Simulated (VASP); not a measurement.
## Si8HO16 (a cell with a defect): single point with PBE+D4

Si8HO16 (a cell with a defect):

```
Si O H
1.0
     9.96400    0.00000    0.00000
     0.00000    9.96400    0.00000
     0.00000    0.00000    6.96300
Si O H
16 32 2
Direct
  0.15064 0.15064 0.00000
  0.09746 0.39876 0.26402
  0.35273 0.35273 0.50000
  0.39876 0.09746 0.73598
  0.14649 0.64039 0.99624
  0.09443 0.89087 0.23908
  0.34223 0.83913 0.49565
  0.40250 0.59485 0.75809
  0.64039 0.14649 0.00376
  0.59485 0.40250 0.24191
  0.83913 0.34223 0.50435
  0.89087 0.09443 0.76092
  0.65611 0.65611 0.00000
  0.59560 0.90056 0.25588
  0.84841 0.84841 0.50000
  0.90056 0.59560 0.74412
  0.12873 0.04215 0.16963
  0.19571 0.37983 0.44874
  0.39292 0.43921 0.68970
  0.30018 0.13752 0.91192
  0.37983 0.19571 0.55126
  0.43921 0.39292 0.31030
  0.13752 0.30018 0.08808
  0.04215 0.12873 0.83037
  0.10803 0.55148 0.18408
  0.18881 0.84939 0.41958
  0.36918 0.94401 0.67011
  0.30410 0.62053 0.94129
  0.36328 0.68792 0.57553
  0.44182 0.86675 0.31541
  0.11832 0.79597 0.05267
  0.05757 0.60258 0.80767
  0.60258 0.05757 0.19233
  0.68792 0.36328 0.42447
  0.86675 0.44182 0.68459
  0.79597 0.11832 0.94733
  0.84939 0.18881 0.58042
  0.94401 0.36918 0.32989
  0.62053 0.30410 0.05871
  0.55148 0.10803 0.81592
  0.62610 0.55624 0.17917
  0.69214 0.87200 0.44015
  0.88413 0.93967 0.68728
  0.81005 0.63800 0.92851
  0.87200 0.69214 0.55985
  0.93967 0.88413 0.31272
  0.63800 0.81005 0.07149
  0.55624 0.62610 0.82083
  0.11951 0.12503 0.57159
  0.12503 0.11951 0.42841
```

- Program: VASP 6.6.1
- Task: single point
- Functional: PBE
- Dispersion: D4
- Potentials or basis: VASP PAW PBE potentials, release 64 (Si, O, H)
- Cutoff: 520 eV
- k mesh: 1 × 1 × 2
- Occupations: gaussian, width 0.02 eV
- Spin: no spin polarisation

- Pressure: 0.1 GPa
- Largest force: 4.344 eV/Å
- Band gap on the k mesh: 5.47 eV
- Dispersion energy per atom: -0.146 eV

Forces on the atoms (eV/Å):
```
Si   0.159  0.159  0.000
Si  -0.033  0.050  0.104
Si  -0.049 -0.049  0.000
Si   0.050 -0.033 -0.104
Si   0.039  0.004 -0.018
Si  -0.076 -0.117  0.104
Si  -0.052 -0.033  0.016
Si   0.032 -0.049  0.002
Si   0.004  0.039  0.018
Si  -0.049  0.032 -0.002
Si  -0.033 -0.052 -0.016
Si  -0.117 -0.076 -0.104
Si   0.038  0.038  0.000
Si  -0.024  0.038  0.003
Si  -0.034 -0.034  0.000
Si   0.038 -0.024 -0.003
O    0.006  0.018 -0.072
O    0.018  0.058 -0.022
O    0.002  0.007  0.006
O   -0.049 -0.007  0.025
O    0.058  0.018  0.022
O    0.007  0.002 -0.006
O   -0.007 -0.049 -0.025
O    0.018  0.006  0.072
O    0.005  0.007 -0.015
O   -0.003 -0.022 -0.043
O    0.011 -0.009  0.006
O   -0.005  0.003  0.002
O    0.004  0.003  0.003
O    0.004  0.001  0.000
O   -0.002  0.039  0.007
O    0.001  0.004  0.004
O    0.004  0.001 -0.004
O    0.003  0.004 -0.003
O    0.001  0.004  0.000
O    0.039 -0.002 -0.007
O   -0.022 -0.003  0.043
O   -0.009  0.011 -0.006
O    0.003 -0.005 -0.002
O    0.007  0.005  0.015
O    0.002  0.001 -0.005
O    0.003 -0.001  0.001
O    0.001  0.010  0.021
O    0.002  0.001 -0.009
O   -0.001  0.003 -0.001
O    0.010  0.001 -0.021
O    0.001  0.002  0.009
O    0.001  0.002  0.005
H    0.237 -0.246 -4.330
H   -0.246  0.237  4.330
```

Stress tensor (GPa, compression positive):
```
 0.51  0.08 -0.07
 0.08  0.51  0.07
-0.07  0.07 -0.65
```

Levels at points of the mesh, in eV from the valence-band top:
```csv
k point,band 126,band 127,band 128,band 129,band 130,band 131,band 132,band 133
"(0.00, 0.00, 0.00)",-0.62,-0.61,-0.30,-0.16,5.47,7.29,7.33,7.38
"(0.00, 0.00, 0.50)",-0.53,-0.44,-0.42,0.00,6.46,6.74,7.33,7.53
```

Run time: 14 min on 1 thread of Oxide Virtual Turin-like Processor, on a shared host, peak memory 0.71 GiB.

Caveat: the k points lie up to 0.63 Å⁻¹ apart.
